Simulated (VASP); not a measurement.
# Al3Cl: relaxation of cell and atoms with PBE

Crystal: Al3Cl.

```
Al Cl
1.0
     4.16000    0.00000    0.00000
     0.00000    4.16000    0.00000
     0.00000    0.00000    4.16000
Al Cl
3 1
Direct
  0.00000 0.50000 0.50000
  0.50000 0.00000 0.50000
  0.50000 0.50000 0.00000
  0.00000 0.00000 0.00000
```

```json
{"Program": "VASP 6.6.1", "Task": "relaxation of cell and atoms", "Functional": "PBE", "Potentials or basis": "VASP PAW PBE potentials, release 64 (Al, Cl)", "Cutoff": "500 eV", "k mesh": "5 × 5 × 5", "Occupations": "gaussian, width 0.2 eV", "Spin": "no spin polarisation", "Dipole correction": "no", "Further INCAR settings": "ALGO = Normal; EDIFF = 1e-07; IBRION = 2; EDIFFG = -0.08; NSW = 36; ISIF = 3"}
```

| Property | Result |
| --- | --- |
| Relaxed volume | 20.54 Å³/atom |
| Relaxed cell | a = 4.348 Å, b = 4.348 Å, c = 4.348 Å, α = 90.00°, β = 90.00°, γ = 90.00° |
| Space group after relaxing (to 0.1 Å) | Pm-3m (No. 221) |
| Energy gained by relaxing | 46.7 meV/atom |
| Ionic steps | 3 |
| Pressure after relaxing | -0.1 GPa |
| Band gap on the k mesh | zero (bands 8 and 9 overlap by 0.76 eV) |

Step by step:
| step | energy change (eV) | largest force (eV/Å) | pressure (GPa) | volume (Å³) |
| --- | --- | --- | --- | --- |
| 1 | 0.0000 | 0.0000 | 6.79 | 71.99 |
| 2 | -0.1824 | 0.0000 | 0.87 | 80.23 |
| 3 | -0.1869 | 0.0000 | -0.11 | 82.18 |

Final structure:
```xyz
4
Lattice="4.3476 0.0000 0.0000 0.0000 4.3476 0.0000 0.0000 0.0000 4.3476" Properties=species:S:1:pos:R:3 pbc="T T T"
Al    0.0000    2.1738    2.1738
Al    2.1738    0.0000    2.1738
Al    2.1738    2.1738    0.0000
Cl    0.0000    0.0000    0.0000
```

Levels at points of the mesh, in eV from the Fermi level:
| k point | band 6 | band 7 | band 8 | band 9 | band 10 | band 11 |
| --- | --- | --- | --- | --- | --- | --- |
| (0.00, 0.00, 0.00) | -1.53 | -1.53 | 0.39 | 0.39 | 0.39 | 3.79 |

Wall time 19 s on 1 thread of Intel Xeon 8481C (shared host), peak memory 0.16 GiB.
